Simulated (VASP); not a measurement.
Input of a VASP 6.6.1 run:

Contents of INCAR:

```
  PREC = Accurate
  ENCUT = 520
  EDIFF = 1E-6
  ISMEAR = -1
  SIGMA = 0.1
  LREAL = Auto
  LASPH = True
  NELM = 60
  ALGO = Normal
  ISIF = 2
  LWAVE = False
  LCHARG = False
  GGA = PE
  NBANDS = 96
```

The input KPOINTS:

```
regular mesh
0
Gamma
  3 3 2
```

Contents of POSCAR:

```
Sc
1.0
    6.6828700000      0.0000005800      0.0000000000
   -3.3414355000      5.7875357100      0.0000000000
    0.0000000000      0.0000000000     10.6954300000
Sc
15
Direct
    0.1544251203      0.3146878053      0.1307544437
    0.1544232660      0.3146846951      0.6181844956
    0.3337967396      0.1570379609      0.8744703112
    0.1810383677      0.8194202390      0.1131725419
    0.3586628046      0.6417193739      0.3744709656
    0.1810390509      0.8194159194      0.6357714463
    0.3440520105      0.6563864122      0.8744706851
    0.6632437567      0.3371999264      0.1112785554
    0.7815948513      0.2187705805      0.3744698437
    0.6632420413      0.3371988897      0.6376593554
    0.8337257817      0.1666990175      0.8744706851
    0.6857626854      0.8460106076      0.1307679074
    1.0574609436      0.9431189128      0.3744741446
    0.6857651846      0.8460144088      0.6181706579
    0.8434183589      0.6666440959      0.8744703112
```

Potentials or basis: VASP PAW PBE potentials, release 64 (Sc_sv).

Launch:

```sh
$ cat potpaw_PBE.64/Sc_sv/POTCAR > POTCAR
$ mpirun -np 1 vasp_std > vasp.out
```

Problem. What does it give for the largest force?

Solution. 0.010 eV/Å.

Problem. Estimate the band gap on the k mesh.

Solution. Zero (an odd number of electrons rules out a gap without spin polarisation).

Forces in eV/Å, atoms in the order of the input:
```
Sc   0.001  0.003  0.006
Sc   0.001  0.003 -0.006
Sc   0.001  0.001  0.000
Sc   0.002 -0.001  0.003
Sc  -0.006  0.004  0.000
Sc   0.002 -0.001 -0.003
Sc  -0.004  0.002  0.000
Sc  -0.007  0.004 -0.001
Sc   0.008 -0.004  0.000
Sc  -0.007  0.004  0.001
Sc   0.005 -0.003  0.000
Sc  -0.002 -0.003  0.006
Sc   0.008 -0.005  0.000
Sc  -0.002 -0.003 -0.006
Sc  -0.001 -0.002  0.000
```

Caveat: the k points lie up to 0.36 Å⁻¹ apart, too coarse for converged energies and pressures of a metal.

Cost: the PBE single point behind this (15 atoms in its input) took 19 min of wall time on one MPI rank of Intel Xeon 8259CL. The host was shared with other jobs.
